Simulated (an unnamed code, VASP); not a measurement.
**Ca: VASP beside the unnamed code**

```
Ca
1.0
     1.95318   -3.38282    0.00000
     1.95318    3.38282    0.00000
     0.00000    0.00000    6.41994
Ca
2
Direct
  0.83344 0.16656 0.25000
  0.16656 0.83344 0.75000
```

Alike in both runs: functional PBE; k mesh 12 × 12 × 8; occupations gaussian, width 0.1 eV; no spin polarisation.

The unnamed code relaxed the structure, and its values are those at the end. VASP's run is a single point on that final structure, the one shown.

```csv
,VASP,unnamed code
version,VASP 6.6.1,unnamed code
potentials or method,"VASP PAW PBE potentials, release 64 (Ca_sv)","scalar-relativistic, plane waves, PAW"
plane-wave cutoff (eV),520,420
valence electrons in the cell,20,20
```

|  | VASP | unnamed code | unnamed code less VASP |
| --- | --- | --- | --- |
| gap on the k mesh at the Fermi level (eV) | none | none | - |
| pressure (GPa) | 0.0 | 0.0 | +0.01 |

A gap of «none» marks a metal or a gap that the smearing closes.

Run times:

- unnamed code: 21 s of wall time on 2 threads of an Arm Neoverse V2, started by `dft run input.yaml --threads 2 --pin off --max-ram 5120MiB --backend cpu --events-out ev --progress --plain --runs-dir out`.

Each run was timed once on a host shared with other jobs, which can slow it. The unnamed code's time covers its whole relaxation, of 4 steps. The unnamed code was a development build.
